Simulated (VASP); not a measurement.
Set up this calculation in VASP 6.6.1, as the native input.

```
Task                   : single point
Functional             : PBEsol
Potentials or basis    : VASP PAW PBE potentials, release 64 (K_sv, Mg, F)
Cutoff                 : 520 eV
k mesh                 : 6 × 6 × 6
Occupations            : gaussian, width 0.02 eV
Spin                   : no spin polarisation
Dipole correction      : no
Further INCAR settings : ALGO = Normal; EDIFF = 1e-06; NBANDS = 24
```

The structure of KMgF3 lies in POSCAR:

```
KMgF3
1.0
    4.0511225845      0.0000000000      0.0000000000
    0.0000000000      4.0511225845      0.0000000000
    0.0000000000      0.0000000000      3.9585025801
K Mg F
1 1 3
Direct
    0.5000000000      0.5000000000      0.5000000000
    0.0000000000      0.0000000000      0.0000000000
    0.0000000000      0.5000000000      0.0000000000
    0.0000000000      0.0000000000      0.5000000000
    0.5000000000      0.0000000000      0.0000000000
```

This cell differs from its parent crystal: biaxial strain in the a-b plane: +1.5 %, then relaxed in part.

The input as run:

INCAR

```
  ALGO = Normal
  EDIFF = 1E-6
  ENCUT = 520
  GGA = PS
  ISIF = 2
  ISMEAR = 0
  LASPH = True
  LCHARG = False
  LREAL = False
  LWAVE = False
  NBANDS = 24
  NELM = 60
  PREC = Accurate
  SIGMA = 0.02
```

KPOINTS

```
k-points
0
Gamma
  6 6 6
```

Potentials or basis: VASP PAW PBE potentials, release 64 (K_sv, Mg, F).

Run with:

```console
$ cat potpaw_PBE.64/K_sv/POTCAR potpaw_PBE.64/Mg/POTCAR potpaw_PBE.64/F/POTCAR > POTCAR
$ mpirun -np 1 vasp_std > vasp.out
```

It gave:

```
Pressure               : -1.8 GPa
Band gap on the k mesh : 6.93 eV (least direct gap 7.26 eV)
```

Caveat: the cell differs from its parent crystal (biaxial strain in the a-b plane: +1.5 %, then relaxed in part); the PAW data sets were made with another functional, which shifts forces and pressure a little.

Run time: 71 s on 1 thread of Oxide Virtual Turin-like Processor, with other jobs on the host, peak memory 0.17 GiB.
